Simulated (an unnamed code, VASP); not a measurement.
Ti3GePt: VASP beside the unnamed code

```
CELL_PARAMETERS angstrom
4.77797 0.00000 0.00000
0.00000 4.77797 0.00000
0.00000 0.00000 4.77797
ATOMIC_POSITIONS crystal
Ti 0.50000 0.00000 0.50000
Ti 0.00000 0.50000 0.50000
Ti 0.50000 0.50000 0.00000
Ge 0.00000 0.00000 0.00000
Pt 0.50000 0.50000 0.50000
```

Change from the starting cell: species swapped into the Tm3PbC type (Pm-3m, No. 221).

Alike in both runs: functional PBE; k mesh 4 × 4 × 4; occupations gaussian, width 0.1 eV; no spin polarisation.

The unnamed code relaxed the structure, and its values are those at the end. VASP's run is a single point on that final structure, the one shown.

|  | VASP | unnamed code |
| --- | --- | --- |
| version | VASP 6.6.1 | unnamed code |
| potentials or method | VASP PAW PBE potentials, release 64 (Ti_sv, Ge_d, Pt) | scalar-relativistic, plane waves, PAW |
| plane-wave cutoff (eV) | 520 | 420 |
| valence electrons in the cell | 60 | 68 |

|  | VASP | unnamed code | unnamed code less VASP |
| --- | --- | --- | --- |
| gap on the k mesh at the Fermi level (eV) | none | none | - |
| pressure (GPa) | 0.0 | 0.0 | -0.02 |

A gap of «none» marks a metal or a gap that the smearing closes. The functional is the same, so the differences come from potentials, cutoffs and numerics. VASP's potentials hold 60 valence electrons a cell and the unnamed code's 68, so a difference there can come from the potentials and not from the codes.

Spin-orbit coupling is off throughout.

Cost of the runs:

|  | VASP | unnamed code |
| --- | --- | --- |
| wall time | not given | 21 s |
| run on | 1 core | 1 thread |
| processor | Intel Xeon Platinum 8375C (Ice Lake) | Intel Xeon Platinum 8488C (Sapphire Rapids) |
| launch command | `mpirun -np 1 vasp_std > vasp.out` | `dft run input.yaml --threads 1 --pin off --max-ram 2560MiB --backend cpu --events-out ev --progress --plain --runs-dir out` |

Each run was timed once on a host shared with other jobs, which can slow it. The unnamed code's time covers its whole relaxation, of 9 steps. The unnamed code was a development build.
